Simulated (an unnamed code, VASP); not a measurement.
## Two plane-wave programs on La

```
CELL_PARAMETERS angstrom
3.47820 0.00000 0.00000
-1.73910 3.01221 0.00000
0.00000 0.00000 11.71084
ATOMIC_POSITIONS crystal
La 0.00000 0.00000 0.00000
La 0.00000 0.00000 0.50000
La 0.33333 0.66667 0.25000
La 0.66667 0.33333 0.75000
```

Alike in both runs: task single point; functional PBEsol; k mesh 12 × 12 × 4; occupations gaussian, width 0.15 eV; no spin polarisation.

|  | VASP | unnamed code |
| --- | --- | --- |
| version | VASP 6.6.1 | unnamed code |
| potentials or method | VASP PAW PBE potentials, release 64 (La) | scalar-relativistic, plane waves, PAW |
| plane-wave cutoff (eV) | 520 | 420 |
| valence electrons in the cell | 44 | 44 |

VASP gave:

```
gap on the k mesh at the Fermi level (eV)                     : none
pressure (GPa)                                                : 3.5
traceless stress, the component that is largest in VASP (GPa) : -2.33
```

Problem. What did the unnamed code give for the same quantities?

Solution. gap on the k mesh at the Fermi level (eV): none; pressure (GPa): 3.3; traceless stress, the component that is largest in VASP (GPa): -2.32.

VASP's potentials were made for PBE, not for PBEsol. A gap of «none» marks a metal or a gap that the smearing closes.

Spin-orbit coupling is off throughout.

Cost of the runs:

- unnamed code: 3.8 s of wall time on 4 threads of an Intel Xeon at 2.7 GHz, started by `dft run input.yaml --threads 4 --pin off --max-ram 10240MiB --backend cpu --events-out ev --progress --plain --runs-dir out`.

Each run was timed once on a shared host, so it is rough. A run may also have computed things that aren't shown. The unnamed code was a development build. These times show the scale of the cost.
